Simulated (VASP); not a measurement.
A run of VASP 6.6.1:

Contents of POSCAR:

```
Zn
1.0
   14.0000000000      0.0000000000      0.0000000000
    0.0000000000     14.4000000000      0.0000000000
    0.0000000000      0.0000000000     14.8000000000
Zn
1
Direct
    0.5000000000      0.5000000000      0.5000000000
```

Contents of INCAR.step1:

```
ALGO     = Normal         # electronic algorithm
EDIFF    = 1E-5           # SCF threshold, eV
ENCUT    = 520            # plane-wave cutoff, eV
GGA      = PE             # functional
ISIF     = 2              # what is computed and relaxed
ISMEAR   = -1             # smearing method
ISPIN    = 2              # spin polarisation
ISYM     = 0            
LASPH    = True           # aspherical terms in the spheres
LCHARG   = False          # write CHGCAR
LORBIT   = 11             # projections on sites
LREAL    = False          # projectors in reciprocal space
LWAVE    = True           # write WAVECAR
MAGMOM   = 0.01           # initial moments
NBANDS   = 16             # bands
NELM     = 150            # most SCF steps
PREC     = Accurate       # precision mode
SIGMA    = 0.01           # smearing width, eV
```

File INCAR.step2:

```
ALGO     = Normal         # electronic algorithm
EDIFF    = 1E-7           # SCF threshold, eV
ENCUT    = 520            # plane-wave cutoff, eV
GGA      = PE             # functional
HFSCREEN = 0.2079         # screening, 1/A
ISIF     = 2              # what is computed and relaxed
ISMEAR   = -1             # smearing method
ISPIN    = 2              # spin polarisation
ISTART   = 1            
ISYM     = 0            
LASPH    = True           # aspherical terms in the spheres
LCHARG   = False          # write CHGCAR
LHFCALC  = True           # exact exchange
LORBIT   = 11             # projections on sites
LREAL    = False          # projectors in reciprocal space
LWAVE    = False          # write WAVECAR
MAGMOM   = 0.01           # initial moments
NBANDS   = 16             # bands
NELM     = 150            # most SCF steps
PREC     = Accurate       # precision mode
PRECFOCK = Normal       
SIGMA    = 0.01           # smearing width, eV
```

The input KPOINTS:

```
k-points
0
Gamma
  1 1 1
```

Potentials or basis: VASP PAW PBE potentials, release 64 (Zn).

Launch:

```bash
$ cat potpaw_PBE.64/Zn/POTCAR > POTCAR
$ cp INCAR.step1 INCAR
$ mpirun -np 1 vasp_gam > vasp.out
$ cp INCAR.step2 INCAR
$ mpirun -np 1 vasp_gam > vasp.out
```

Hardware: 1 thread of Intel Xeon 8259CL, with other jobs on the host.

**Question.** How long does it take, and how much memory?

**Answer.** Run time: 23 min on 1 thread of Intel Xeon 8259CL (shared host), peak memory 2.9 GiB. Counts: k points 1.
